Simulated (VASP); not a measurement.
# GaGe3 in VASP: settings compared

The runs below take GaGe3 through single point, with PBEsol, PBE0, HSE06.

Everything below comes from runs of VASP 6.6.1. Logs are shortened: lines on timing, memory, paths and dates and some standing lists are left out, and cuts for length are marked.

## (1) The cell of the first run

It takes space group P4/mmm (No. 123, tetragonal). Conventional cell: a = 4.450 Å, b = 4.450 Å, c = 4.278 Å, α = 90.00°, β = 90.00°, γ = 90.00°. Within 4.1 Å of Ge (site symmetry 4/mmm) lie 8 Ge at 3.09 Å and 4 Ga at 3.15 Å. Ge (site symmetry mmm) has 8 Ge at 3.09 to 3.15 Å and 4 Ga at 3.09 Å within 4.1 Å. Within 4.1 Å of Ga (site symmetry 4/mmm) lie 12 Ge at 3.09 to 3.15 Å.

## (2) Single point, PBEsol

Input file INCAR:

```
ALGO = Normal
EDIFF = 1E-6
ENCUT = 500
GGA = PS
GGA_COMPAT = False
ISIF = 2
ISMEAR = -1
LASPH = True
LCHARG = False
LREAL = False
LWAVE = False
NBANDS = 36
NELM = 120
PREC = Accurate
SIGMA = 0.05
```

Input file KPOINTS:

```
k-points
0
Gamma
  5 5 5
```

Input file POSCAR:

```
GaGe3
1.0
    4.4496046400      0.0000000000      0.0000000000
    0.0000000000      4.4496046400      0.0000000000
    0.0000000000      0.0000000000      4.2784660000
Ge Ga
3 1
Direct
    0.5000000000      0.5000000000      0.0000000000
    0.5000000000      0.0000000000      0.5000000000
    0.0000000000      0.5000000000      0.5000000000
    0.0000000000      0.0000000000      0.0000000000
```

Potentials or basis: VASP PAW PBE potentials, release 64 (Ge_d, Ga_d).

Run with:

```bash
cat potpaw_PBE.64/Ge_d/POTCAR potpaw_PBE.64/Ga_d/POTCAR > POTCAR
mpirun -np 1 vasp_std > vasp.out
```

OUTCAR:

```text
EDIFF = 1E-6
   ENCUT = 500
   GGA = PS
   ISIF = 2
   ISMEAR = -1
   LASPH = True
   LREAL = False
   NELM = 120
   PREC = Accurate

 ion  position               nearest neighbor table
   1  0.500  0.500  0.000-
   2  0.500  0.000  0.500-
   3  0.000  0.500  0.500-
   4  0.000  0.000  0.000-

  LATTYP: Found a simple tetragonal cell.
 ALAT       =     4.4496046400
 C/A-ratio  =     0.9615384615

  Lattice vectors:

 A1 = (   4.4496046400,   0.0000000000,   0.0000000000)
 A2 = (   0.0000000000,   4.4496046400,   0.0000000000)
 A3 = (   0.0000000000,   0.0000000000,   4.2784660000)

Analysis of symmetry for initial positions (statically):
=====================================================================
 Subroutine PRICEL returns:
 Original cell was already a primitive cell.

 Routine SETGRP: Setting up the symmetry group for a
 simple tetragonal supercell.

 Subroutine GETGRP returns: Found 16 space group operations
 (whereof 16 operations were pure point group operations)
 out of a pool of 16 trial point group operations.

The static configuration has the point symmetry D_4h.

Analysis of symmetry for dynamics (positions and initial velocities):
=====================================================================
 Subroutine PRICEL returns:
 Original cell was already a primitive cell.

 Routine SETGRP: Setting up the symmetry group for a
 simple tetragonal supercell.

 Subroutine GETGRP returns: Found 16 space group operations
 (whereof 16 operations were pure point group operations)
 out of a pool of 16 trial point group operations.

The dynamic configuration has the point symmetry D_4h.

 Subroutine INISYM returns: Found 16 space group operations
 (whereof 16 operations are pure point group operations),
 and found     1 'primitive' translations

----------------------------------------------------------------------------------------

                                     Primitive cell

  volume of cell :      84.7093

  direct lattice vectors                    reciprocal lattice vectors
     4.449604640  0.000000000  0.000000000     0.224739068  0.000000000  0.000000000
     0.000000000  4.449604640  0.000000000     0.000000000  0.224739068  0.000000000
     0.000000000  0.000000000  4.278466000     0.000000000  0.000000000  0.233728631

  length of vectors
     4.449604640  4.449604640  4.278466000     0.224739068  0.224739068  0.233728631

  position of ions in fractional coordinates (direct lattice)
     0.500000000  0.500000000  0.000000000
     0.500000000  0.000000000  0.500000000
     0.000000000  0.500000000  0.500000000
     0.000000000  0.000000000  0.000000000

  ion indices of the primitive-cell ions
   primitive index   ion index
                 1           1
                 2           2
                 3           3
                 4           4

----------------------------------------------------------------------------------------

 KPOINTS: k-points

Automatic generation of k-mesh.
 Grid dimensions read from file:
 generate k-points for:    5    5    5

 Generating k-lattice:

  Cartesian coordinates                     Fractional coordinates (reciprocal lattice)
     0.044947814  0.000000000  0.000000000     0.200000000  0.000000000  0.000000000
     0.000000000  0.044947814  0.000000000     0.000000000  0.200000000  0.000000000
     0.000000000  0.000000000  0.046745726     0.000000000  0.000000000  0.200000000

  Length of vectors
     0.044947814  0.044947814  0.046745726

  Shift w.r.t. Gamma in fractional coordinates (k-lattice)
     0.000000000  0.000000000  0.000000000

 Subroutine IBZKPT returns following result:
 ===========================================

 Found     18 irreducible k-points:

 Following reciprocal coordinates:
            Coordinates               Weight
  0.000000  0.000000  0.000000      1.000000
  0.200000  0.000000  0.000000      4.000000
  0.400000  0.000000  0.000000      4.000000
  0.200000  0.200000  0.000000      4.000000
  0.400000  0.200000  0.000000      8.000000
  0.400000  0.400000  0.000000      4.000000
[... 10 lines left out ...]
  0.400000  0.200000  0.400000     16.000000
  0.400000  0.400000  0.400000      8.000000
   k-points           NKPTS =     18   k-points in BZ     NKDIM =     18   number of bands    NBANDS=     36
   number of dos      NEDOS =    301   number of ions     NIONS =      4
   total plane-waves  NPLWV =  32768
   dimension x,y,z NGX =    32 NGY =   32 NGZ =   32
   dimension x,y,z NGXF=    64 NGYF=   64 NGZF=   64
   ions per type =               3   1
   NGX,Y,Z   is equivalent  to a cutoff of  11.96, 11.96, 12.43 a.u.
   NGXF,Y,Z  is equivalent  to a cutoff of  23.91, 23.91, 24.87 a.u.
 SYSTEM =  unknown system
   PREC   = accura    normal or accurate (medium, high low for compatibility)
   ISTART =      0    job   : 0-new  1-cont  2-samecut
   ICHARG =      2    charge: 1-file 2-atom 10-const
   ISPIN  =      1    spin polarized calculation?
   LNONCOLLINEAR =      F non collinear calculations
   LSORBIT =      F    spin-orbit coupling
   LASPH  =      T    aspherical Exc in radial PAW
   ENCUT  =  500.0 eV  36.75 Ry    6.06 a.u.   8.11  8.11  7.80*2*pi/ulx,y,z
   NELM   =    120;   NELMIN=  2; NELMDL= -5     # of ELM steps
   EDIFF  = 0.1E-05   stopping-criterion for ELM
   LREAL  =      F    real-space projection
[... 7 lines left out ...]
   TEBEG  =    0.0;   TEEND  =   0.0 temperature during run
   PSTRESS=    0.0 pullay stress
   NELECT =      55.0000    total number of electrons
   NUPDOWN=      -1.0000    fix difference up-down
   EMIN   =  10.00;   EMAX   =-10.00  energy-range for DOS
   EFERMI =   0.00;   METHOD = LEGACY
   ISMEAR =    -1;   SIGMA  =   0.05  broadening in eV -4-tet -1-fermi 0-gaus
   EFERMI_NEDOS =   21; number of points for ismear=-14 and -15
   IALGO  =     38    algorithm
   IMIX   =      4    mixing-type and parameters
     AMIX     =   0.40;   BMIX     =  1.00
     AMIX_MAG =   1.60;   BMIX_MAG =  1.00
  volume/ion in A,a.u.               =      21.18       142.91
  Fermi-wavevector in a.u.,A,eV,Ry     =   1.417595  2.678866 27.341924  2.009575
  Thomas-Fermi vector in A             =   2.538808
   LORBIT       =      0    0 simple, 1 ext, 2 COOP (PROOUT), +10 PAW based schemes
   GGA     = PS    functional components
   LHFCALC =     F    Hartree Fock is set to
   AEXX    =    0.0000 exact exchange contribution
   IVDW    =     0    specifies the selected vdW correction
   LEPSILON=     F    determine dielectric tensor
   LRPA    =     F    only Hartree local field effects (RPA)
 non-spin polarized calculation
  energy-cutoff  :      500.00
  volume of cell :       84.71
 maximum number of plane-waves:      2170
   NGX = 17   NGY = 17   NGZ = 15

 number of electron      55.0000039 magnetization

 Free energy of the ion-electron system (eV)
  ---------------------------------------------------
  ext. energy  EPLUGINS =         0.00000000
  ---------------------------------------------------
  free energy    TOTEN  =       -17.06025727 eV

  energy without entropy =      -17.04538944  energy(sigma->0) =      -17.05282336

 E-fermi :   5.0111     XC(G=0): -10.7973

 val. band max:        5.0096370328   @ k =   0.2000   0.0000   0.4000
 cond. band min:       5.1786558701   @ k =   0.4000   0.2000   0.0000
 fundamental gap:      0.1690188372
 Fermi energy:         5.0111325059

 k-point     1 :       0.0000    0.0000    0.0000
  band No.  band energies     occupation
      1     -19.4868      2.00000
      2     -19.4868      2.00000
      3     -19.4788      2.00000
      4     -19.4737      2.00000
      5     -19.4577      2.00000
      6     -19.4462      2.00000
[... 28 lines left out ...]
     35      11.7730      0.00000
     36      11.8405      0.00000

 k-point     2 :       0.2000    0.0000    0.0000
  band No.  band energies     occupation
      1     -19.4857      2.00000
      2     -19.4774      2.00000
      3     -19.4711      2.00000
      4     -19.4685      2.00000
      5     -19.4561      2.00000
      6     -19.4424      2.00000
[... 28 lines left out ...]
     35      12.5660      0.00000
     36      12.8263      0.00000

 k-point     3 :       0.4000    0.0000    0.0000
  band No.  band energies     occupation
      1     -19.4840      2.00000
      2     -19.4578      2.00000
      3     -19.4531      2.00000
      4     -19.4531      2.00000
      5     -19.4524      2.00000
      6     -19.4323      2.00000
[... 28 lines left out ...]
     35      11.1506      0.00000
     36      11.3611      0.00000

 k-point     4 :       0.2000    0.2000    0.0000
  band No.  band energies     occupation
      1     -19.4782      2.00000
      2     -19.4745      2.00000
      3     -19.4683      2.00000
      4     -19.4615      2.00000
      5     -19.4540      2.00000
      6     -19.4397      2.00000
[... 28 lines left out ...]
     35      11.5235      0.00000
     36      12.0669      0.00000

 k-point     5 :       0.4000    0.2000    0.0000
  band No.  band energies     occupation
      1     -19.4751      2.00000
      2     -19.4580      2.00000
      3     -19.4518      2.00000
      4     -19.4508      2.00000
      5     -19.4493      2.00000
      6     -19.4365      2.00000
[... 421 lines left out ...]
 k-point    16 :       0.2000    0.2000    0.4000
  band No.  band energies     occupation
      1     -19.4654      2.00000
      2     -19.4610      2.00000
      3     -19.4574      2.00000
      4     -19.4474      2.00000
      5     -19.4421      2.00000
      6     -19.4414      2.00000
[... 28 lines left out ...]
     35      11.4046      0.00000
     36      12.1864      0.00000

 k-point    17 :       0.4000    0.2000    0.4000
  band No.  band energies     occupation
      1     -19.4640      2.00000
      2     -19.4612      2.00000
      3     -19.4553      2.00000
      4     -19.4518      2.00000
      5     -19.4488      2.00000
      6     -19.4396      2.00000
[... 28 lines left out ...]
     35      11.3421      0.00000
     36      12.9415      0.00000

 k-point    18 :       0.4000    0.4000    0.4000
  band No.  band energies     occupation
      1     -19.4651      2.00000
      2     -19.4623      2.00000
      3     -19.4573      2.00000
      4     -19.4570      2.00000
      5     -19.4526      2.00000
      6     -19.4510      2.00000
[... 28 lines left out ...]
     35      12.5736      0.00000
     36      12.9885      0.00000

------------------------ aborting loop because EDIFF is reached ----------------------------------------

  FORCE on cell =-STRESS in cart. coord.  units (eV):
  Direction    XX          YY          ZZ          XY          YZ          ZX
  --------------------------------------------------------------------------------------
  -------------------------------------------------------------------------------------
  Total       -3.4223542     -3.4223542     -4.0021873      0.0000000      0.0000000     -0.0000000
  in kB      -64.7298510    -64.7298510    -75.6967194      0.0000000      0.0000000     -0.0000000
  external PRESSURE =     -68.3854738 kB  Pullay stress =       0.0000000 kB

 VOLUME and BASIS-vectors are now :
 -----------------------------------------------------------------------------
  energy-cutoff  :      500.00
  volume of cell :       84.71
      direct lattice vectors                 reciprocal lattice vectors
     4.449604640  0.000000000  0.000000000     0.224739068  0.000000000  0.000000000
     0.000000000  4.449604640  0.000000000     0.000000000  0.224739068  0.000000000
     0.000000000  0.000000000  4.278466000     0.000000000  0.000000000  0.233728631

 POSITION                                       TOTAL-FORCE (eV/Angst)
 -----------------------------------------------------------------------------------
      2.22480      2.22480      0.00000         0.000000      0.000000      0.000000
      2.22480      0.00000      2.13923         0.000000      0.000000      0.000000
      0.00000      2.22480      2.13923         0.000000      0.000000      0.000000
      0.00000      0.00000      0.00000         0.000000      0.000000      0.000000
 -----------------------------------------------------------------------------------
    total drift:                                0.000000     -0.000000     -0.000000

  FREE ENERGIE OF THE ION-ELECTRON SYSTEM (eV)
  ---------------------------------------------------
  free  energy   TOTEN  =       -17.0602572708 eV

  energy  without entropy=      -17.0453894419  energy(sigma->0) =      -17.05282336
```

Run time: 29 s. Hardware: 1 thread of Intel Xeon (Emerald Rapids), shared host; peak memory 0.2 GiB.

Results:

* Free energy: -17.0603 eV
* Pressure: -6.8 GPa
* Band gap on the k mesh: zero (an odd number of electrons rules out a gap without spin polarisation)

Caveat: the cell stands under tension; the PAW data sets were made with another functional, which shifts forces and pressure a little; an odd number of electrons without spin polarisation forces a metal; a magnetic or distorted state may lie lower.

## (3) Single point, PBE0

This run uses another cell than the first one, of 18.75 Å³/atom.

Input file POSCAR:

```
GaGe3
1.0
    4.2173515584      0.0000000000      0.0000000000
    0.0000000000      4.2173515584      0.0000000000
    0.0000000000      0.0000000000      4.2173515584
Ge Ga
3 1
Direct
    0.5000000000      0.5000000000      0.0000000000
    0.5000000000      0.0000000000      0.5000000000
    0.0000000000      0.5000000000      0.5000000000
    0.0000000000      0.0000000000      0.0000000000
```

Input file INCAR.step1:

```
SYSTEM = GaGe3
  ALGO = Normal
  EDIFF = 1E-5
  ENCUT = 520
  GGA = PE
  ISIF = 2
  ISMEAR = -1
  KPAR = 4
  LASPH = .True.
  LCHARG = .False.
  LREAL = .False.
  LWAVE = .True.
  NBANDS = 36
  NELM = 100
  PREC = Accurate
  SIGMA = 0.05
```

Input file INCAR.step2:

```
SYSTEM = GaGe3
  AEXX = 0.25
  ALGO = Normal
  EDIFF = 1E-6
  ENCUT = 520
  GGA = PE
  ISIF = 2
  ISMEAR = -1
  ISTART = 1
  KPAR = 4
  LASPH = .True.
  LCHARG = .False.
  LHFCALC = .True.
  LREAL = .False.
  LWAVE = .False.
  NBANDS = 36
  NELM = 100
  PREC = Accurate
  PRECFOCK = Normal
  SIGMA = 0.05
```

Input file KPOINTS:

```
k-points
0
Gamma
  4 4 4
  0 0 0
```

Potentials or basis: VASP PAW PBE potentials, release 64 (Ge_d, Ga_d).

Run with:

```bash
cat potpaw_PBE.64/Ge_d/POTCAR potpaw_PBE.64/Ga_d/POTCAR > POTCAR
cp INCAR.step1 INCAR
mpirun -np 4 vasp_std > vasp.out
cp INCAR.step2 INCAR
mpirun -np 4 vasp_std > vasp.out
```

Wall time 21 min (4 MPI ranks of Intel Xeon Platinum 8488C (Sapphire Rapids), shared host); peak memory 0.22 GiB.

The run converged. Its results:

```
Free energy            : -19.7053 eV
Pressure               : 0.0 GPa
Band gap on the k mesh : zero (an odd number of electrons rules out a gap without spin polarisation)
```

Levels at points of the mesh, in eV from the Fermi level:
| k point | band 23 | band 24 | band 25 | band 26 | band 27 | band 28 | band 29 | band 30 | band 31 | band 32 |
| --- | --- | --- | --- | --- | --- | --- | --- | --- | --- | --- |
| (0.00, 0.00, 0.00) | -6.53 | -4.92 | -4.92 | -4.92 | -3.89 | 3.48 | 3.48 | 3.48 | 4.49 | 4.49 |
| (0.50, 0.00, 0.00) | -5.94 | -3.85 | -2.69 | -2.69 | -1.97 | -1.97 | -0.44 | 0.42 | 5.75 | 5.81 |
| (0.50, 0.50, 0.00) | -10.58 | -8.79 | -1.05 | -0.43 | -0.43 | 0.03 | 0.46 | 0.46 | 1.26 | 1.98 |
| (0.50, 0.50, 0.50) | -9.27 | -6.92 | -6.38 | -6.33 | -6.33 | -6.33 | 8.13 | 8.13 | 8.23 | 8.23 |

Caveat: the k points lie up to 0.37 Å⁻¹ apart, too coarse for converged energies and pressures of a metal; the PAW data sets were made with another functional, which shifts forces and pressure a little; an odd number of electrons without spin polarisation forces a metal; a magnetic or distorted state may lie lower.

(Continued in part 2 of 2.)

The gap in the log of VASP goes by the Fermi energy; the results here count the filled bands.